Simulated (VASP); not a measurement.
# Sn3PbSe4 (C2/m) in VASP: single point with LDA

Aim: the single point of Sn3PbSe4 with LDA.

All numbers are computed with VASP 6.6.1; they aren't measurements. Logs are shortened: lines on timing, memory, paths and dates and some standing lists are left out, and cuts for length are marked.

**1. The cell of the first run**

Symmetry: C2/m, No. 12, monoclinic system. The conventional cell has a = 14.213 Å, b = 4.285 Å, c = 7.422 Å, α = 90.00°, β = 100.02°, γ = 90.00°. Within 4.0 Å of Sn (site symmetry m) lie 6 Se at 3.03 Å. Within 4.0 Å of Sn (site symmetry 2/m) lie 6 Se at 3.03 Å. Within 4.0 Å of Pb (site symmetry 2/m) lie 6 Se at 3.03 Å. Se (site symmetry m) has 5 Sn at 3.03 Å and 1 Pb at 3.03 Å within 4.0 Å. Within 4.0 Å of Se (site symmetry m) lie 2 Pb at 3.03 Å and 4 Sn at 3.03 Å.

**2. Single point, LDA**

File INCAR:

```
PREC = Accurate
ENCUT = 500
EDIFF = 1E-6
ISMEAR = 0
SIGMA = 0.1
LREAL = F
LASPH = T
NELM = 120
ALGO = Normal
ISIF = 2
LWAVE = F
LCHARG = F
GGA = CA
NBANDS = 50
GGA_COMPAT = F
```

File KPOINTS:

```
regular mesh
0
Gamma
  4 4 4
```

File POSCAR:

```
Sn3PbSe4
1.0
    0.0000000000      3.0302058800     -3.0302058800
   -3.0302058800     -6.0604117700     -3.0302058800
   -6.0604117700      3.0302058800      3.0302058800
Sn Pb Se
3 1 4
Direct
    0.7500000000      0.5000000000      0.2500000000
    0.0000000000      0.0000000000      0.0000000000
    0.2500000000      0.5000000000      0.7500000000
    0.5000000000      0.0000000000      0.5000000000
    0.3750000000      0.7500000000      0.1250000000
    0.8750000000      0.7500000000      0.6250000000
    0.1250000000      0.2500000000      0.3750000000
    0.6250000000      0.2500000000      0.8750000000
```

Potentials or basis: VASP PAW LDA potentials, release 64 (Sn_d, Pb_d, Se).

Command:

```console
$ cat potpaw_LDA.64/Sn_d/POTCAR potpaw_LDA.64/Pb_d/POTCAR potpaw_LDA.64/Se/POTCAR > POTCAR
$ mpirun -np 1 vasp_std > vasp.out
```

OUTCAR:

```text
PREC = Accurate
   ENCUT = 500
   EDIFF = 1E-6
   ISMEAR = 0
   LREAL = F
   LASPH = T
   NELM = 120
   ISIF = 2
   GGA = CA

 ion  position               nearest neighbor table
   1  0.750  0.500  0.250-   5 3.03   7 3.03   7 3.03   5 3.03   8 3.03   6 3.03
   2  0.000  0.000  0.000-   8 3.03   5 3.03   8 3.03   5 3.03   6 3.03   7 3.03
   3  0.250  0.500  0.750-   6 3.03   8 3.03   8 3.03   6 3.03   5 3.03   7 3.03
   4  0.500  0.000  0.500-   7 3.03   6 3.03   7 3.03   6 3.03   8 3.03   5 3.03
   5  0.375  0.750  0.125-   2 3.03   1 3.03   2 3.03   1 3.03   4 3.03   3 3.03
   6  0.875  0.750  0.625-   4 3.03   3 3.03   4 3.03   3 3.03   2 3.03   1 3.03
   7  0.125  0.250  0.375-   1 3.03   4 3.03   4 3.03   1 3.03   2 3.03   3 3.03
   8  0.625  0.250  0.875-   3 3.03   2 3.03   3 3.03   2 3.03   4 3.03   1 3.03

  LATTYP: Found a base centered monoclinic cell.
 ALAT       =    14.2129254279
 B/A-ratio  =     0.3015113443
 C/A-ratio  =     0.5222329680
 COS(beta)  =    -0.1740776556

  Lattice vectors:

 A1 = (  -3.0302058800,  -3.0302058900,  -6.0604117600)
 A2 = (  -3.0302058800,  -6.0604117700,  -3.0302058800)
 A3 = (  -6.0604117700,   3.0302058800,   3.0302058800)

Analysis of symmetry for initial positions (statically):
=====================================================================
 Subroutine PRICEL returns:
 Original cell was already a primitive cell.

 Routine SETGRP: Setting up the symmetry group for a
 base centered monoclinic supercell.

 Subroutine GETGRP returns: Found  4 space group operations
 (whereof  4 operations were pure point group operations)
 out of a pool of  4 trial point group operations.

The static configuration has the point symmetry C_2h.

Analysis of symmetry for dynamics (positions and initial velocities):
=====================================================================
 Subroutine PRICEL returns:
 Original cell was already a primitive cell.

 Routine SETGRP: Setting up the symmetry group for a
 base centered monoclinic supercell.

 Subroutine GETGRP returns: Found  4 space group operations
 (whereof  4 operations were pure point group operations)
 out of a pool of  4 trial point group operations.

The dynamic configuration has the point symmetry C_2h.

 Subroutine INISYM returns: Found  4 space group operations
 (whereof  4 operations are pure point group operations),
 and found     1 'primitive' translations

----------------------------------------------------------------------------------------

                                     Primitive cell

  volume of cell :     222.5904

  direct lattice vectors                    reciprocal lattice vectors
     0.000000000  3.030205880 -3.030205880    -0.041251323  0.123753967 -0.206256613
    -3.030205880 -6.060411770 -3.030205880    -0.082502645 -0.082502645 -0.082502645
    -6.060411770  3.030205880  3.030205880    -0.123753967  0.041251322  0.041251322

  length of vectors
     4.285358252  7.422458230  7.422458230     0.244046115  0.142898773  0.136815159

  position of ions in fractional coordinates (direct lattice)
     0.750000000  0.500000000  0.250000000
     0.000000000  0.000000000  0.000000000
     0.250000000  0.500000000  0.750000000
     0.500000000  1.000000000  0.500000000
     0.375000000  0.750000000  0.125000000
     0.875000000  0.750000000  0.625000000
     0.125000000  0.250000000  0.375000000
     0.625000000  0.250000000  0.875000000

  ion indices of the primitive-cell ions
   primitive index   ion index
                 1           1
                 2           2
                 3           3
                 4           4
                 5           5
                 6           6
                 7           7
                 8           8

----------------------------------------------------------------------------------------

 KPOINTS: regular mesh

Automatic generation of k-mesh.
 Grid dimensions read from file:
 generate k-points for:    4    4    4

 Generating k-lattice:

  Cartesian coordinates                     Fractional coordinates (reciprocal lattice)
    -0.010312831  0.030938492 -0.051564153     0.250000000  0.000000000  0.000000000
    -0.020625661 -0.020625661 -0.020625661     0.000000000  0.250000000 -0.000000000
    -0.030938492  0.010312831  0.010312831     0.000000000  0.000000000  0.250000000

  Length of vectors
     0.061011529  0.035724693  0.034203790

  Shift w.r.t. Gamma in fractional coordinates (k-lattice)
     0.000000000  0.000000000  0.000000000

 Subroutine IBZKPT returns following result:
 ===========================================

 Found     24 irreducible k-points:

 Following reciprocal coordinates:
            Coordinates               Weight
  0.000000  0.000000  0.000000      1.000000
  0.250000  0.000000 -0.000000      4.000000
  0.500000  0.000000 -0.000000      2.000000
  0.000000  0.250000  0.000000      2.000000
  0.250000  0.250000  0.000000      4.000000
  0.500000  0.250000  0.000000      2.000000
[... 16 lines left out ...]
  0.500000  0.250000  0.500000      2.000000
  0.000000  0.500000  0.500000      1.000000
   k-points           NKPTS =     24   k-points in BZ     NKDIM =     24   number of bands    NBANDS=     50
   number of dos      NEDOS =    301   number of ions     NIONS =      8
   total plane-waves  NPLWV =  93312
   dimension x,y,z NGX =    32 NGY =   54 NGZ =   54
   dimension x,y,z NGXF=    64 NGYF=  108 NGZF=  108
   ions per type =               3   1   4
   NGX,Y,Z   is equivalent  to a cutoff of  12.41, 12.09, 12.09 a.u.
   NGXF,Y,Z  is equivalent  to a cutoff of  24.83, 24.19, 24.19 a.u.
 SYSTEM =  unknown system
   PREC   = accura    normal or accurate (medium, high low for compatibility)
   ISTART =      0    job   : 0-new  1-cont  2-samecut
   ICHARG =      2    charge: 1-file 2-atom 10-const
   ISPIN  =      1    spin polarized calculation?
   LNONCOLLINEAR =      F non collinear calculations
   LSORBIT =      F    spin-orbit coupling
   LASPH  =      T    aspherical Exc in radial PAW
   ENCUT  =  500.0 eV  36.75 Ry    6.06 a.u.   7.81 13.53 13.53*2*pi/ulx,y,z
   NELM   =    120;   NELMIN=  2; NELMDL= -5     # of ELM steps
   EDIFF  = 0.1E-05   stopping-criterion for ELM
   LREAL  =      F    real-space projection
   EDIFFG = 0.1E-04   stopping-criterion for IOM
   NSW    =      0    number of steps for IOM
   IBRION =     -1    ionic relax: 0-MD 1-quasi-New 2-CG
   NFREE  =      0    steps in history (QN), initial steepest desc. (CG)
   ISIF   =      2    stress and relaxation
   ISYM   =      2    0-nonsym 1-usesym 2-fastsym
   POTIM  = 0.5000    time-step for ionic-motion
   TEBEG  =    0.0;   TEEND  =   0.0 temperature during run
   PSTRESS=    0.0 pullay stress
   NELECT =      80.0000    total number of electrons
   NUPDOWN=      -1.0000    fix difference up-down
   EMIN   =  10.00;   EMAX   =-10.00  energy-range for DOS
   EFERMI =   0.00;   METHOD = LEGACY
   ISMEAR =     0;   SIGMA  =   0.10  broadening in eV -4-tet -1-fermi 0-gaus
   EFERMI_NEDOS =   21; number of points for ismear=-14 and -15
   IALGO  =     38    algorithm
   IMIX   =      4    mixing-type and parameters
     AMIX     =   0.40;   BMIX     =  1.00
     AMIX_MAG =   1.60;   BMIX_MAG =  1.00
  volume/ion in A,a.u.               =      27.82       187.76
  Fermi-wavevector in a.u.,A,eV,Ry     =   1.163955  2.199555 18.433040  1.354790
  Thomas-Fermi vector in A             =   2.300498
   LORBIT       =      0    0 simple, 1 ext, 2 COOP (PROOUT), +10 PAW based schemes
   GGA     = CA    functional components
   LHFCALC =     F    Hartree Fock is set to
   AEXX    =    0.0000 exact exchange contribution
   IVDW    =     0    specifies the selected vdW correction
   LEPSILON=     F    determine dielectric tensor
   LRPA    =     F    only Hartree local field effects (RPA)
 non-spin polarized calculation
 Gauss-broadening in eV      SIGMA  =   0.10
  energy-cutoff  :      500.00
  volume of cell :      222.59
 maximum number of plane-waves:      5678
   NGX = 15   NGY = 27   NGZ = 27

 number of electron      80.0000015 magnetization

 Free energy of the ion-electron system (eV)
  ---------------------------------------------------
  ext. energy  EPLUGINS =         0.00000000
  ---------------------------------------------------
  free energy    TOTEN  =       -37.82416239 eV

  energy without entropy =      -37.82402986  energy(sigma->0) =      -37.82409612

 E-fermi :   5.3777     XC(G=0):  -9.8431

 val. band max:        5.1809884039   @ k =   0.0000   0.5000   0.0000
 cond. band min:       5.5745853218   @ k =   0.0000   0.5000   0.0000
 fundamental gap:      0.3935969179
 Fermi energy:         5.3777269001

 k-point     1 :       0.0000    0.0000    0.0000
  band No.  band energies     occupation
      1     -16.2828      2.00000
      2     -16.2752      2.00000
      3     -16.2700      2.00000
      4     -16.2700      2.00000
      5     -16.2653      2.00000
      6     -16.2644      2.00000
[... 42 lines left out ...]
     49       9.4349      0.00000
     50       9.4991      0.00000

 k-point     2 :       0.2500    0.0000   -0.0000
  band No.  band energies     occupation
      1     -16.2787      2.00000
      2     -16.2752      2.00000
      3     -16.2727      2.00000
      4     -16.2681      2.00000
      5     -16.2666      2.00000
      6     -16.2642      2.00000
[... 42 lines left out ...]
     49       9.1498      0.00000
     50       9.5104      0.00000

 k-point     3 :       0.5000    0.0000   -0.0000
  band No.  band energies     occupation
      1     -16.2815      2.00000
      2     -16.2761      2.00000
      3     -16.2751      2.00000
      4     -16.2684      2.00000
      5     -16.2651      2.00000
      6     -16.2644      2.00000
[... 1102 lines left out ...]
     49       9.8049      0.00000
     50       9.8902      0.00000

 k-point    24 :       0.0000    0.5000    0.5000
  band No.  band energies     occupation
      1     -16.2802      2.00000
      2     -16.2769      2.00000
      3     -16.2710      2.00000
      4     -16.2691      2.00000
      5     -16.2655      2.00000
      6     -16.2647      2.00000
[... 42 lines left out ...]
     49       8.9786      0.00000
     50       9.0086      0.00000

------------------------ aborting loop because EDIFF is reached ----------------------------------------

  FORCE on cell =-STRESS in cart. coord.  units (eV):
  Direction    XX          YY          ZZ          XY          YZ          ZX
  --------------------------------------------------------------------------------------
  -------------------------------------------------------------------------------------
  Total       -4.7001288     -4.7498354     -4.7498353      0.0176505     -0.0168054      0.0176505
  in kB      -33.8309309    -34.1887121    -34.1887120      0.1270460     -0.1209628      0.1270460
  external PRESSURE =     -34.0694517 kB  Pullay stress =       0.0000000 kB

 VOLUME and BASIS-vectors are now :
 -----------------------------------------------------------------------------
  energy-cutoff  :      500.00
  volume of cell :      222.59
      direct lattice vectors                 reciprocal lattice vectors
     0.000000000  3.030205880 -3.030205880    -0.041251323  0.123753967 -0.206256613
    -3.030205880 -6.060411770 -3.030205880    -0.082502645 -0.082502645 -0.082502645
    -6.060411770  3.030205880  3.030205880    -0.123753967  0.041251322  0.041251322

 POSITION                                       TOTAL-FORCE (eV/Angst)
 -----------------------------------------------------------------------------------
     -3.03021     -0.00000     -3.03021         0.002124     -0.001711     -0.001711
      0.00000      0.00000      0.00000         0.000000      0.000000      0.000000
     -6.06041     -0.00000      0.00000        -0.002124      0.001711      0.001711
     -3.03021      3.03021      0.00000         0.000000      0.000000     -0.000000
     -3.03021     -3.03021     -3.03021         0.187183     -0.009158     -0.009158
     -6.06041     -0.00000     -3.03021        -0.009690      0.186209      0.186209
     -3.03021     -0.00000      0.00000         0.009690     -0.186209     -0.186209
     -6.06041      3.03021      0.00000        -0.187183      0.009158      0.009158
 -----------------------------------------------------------------------------------
    total drift:                               -0.000000     -0.000000     -0.000000

  FREE ENERGIE OF THE ION-ELECTRON SYSTEM (eV)
  ---------------------------------------------------
  free  energy   TOTEN  =       -37.8241623858 eV

  energy  without entropy=      -37.8240298609  energy(sigma->0) =      -37.82409612
```

Run time: 3.1 min. Hardware: 1 thread of Intel Xeon (Emerald Rapids), shared host; peak memory 0.37 GiB.

Results:

* Free energy: -37.8242 eV
* Pressure: -3.4 GPa
* Largest force: 0.264 eV/Å
* Band gap on the k mesh: 0.39 eV

Forces in eV/Å, atoms in the order of the input:
```
Sn   0.002 -0.002 -0.002
Sn   0.000  0.000  0.000
Sn  -0.002  0.002  0.002
Pb   0.000  0.000  0.000
Se   0.187 -0.009 -0.009
Se  -0.010  0.186  0.186
Se   0.010 -0.186 -0.186
Se  -0.187  0.009  0.009
```

Caveat: the cell stands under tension; spin-orbit coupling is left out, which moves the levels of the heavy elements. A k mesh can miss the band edges.
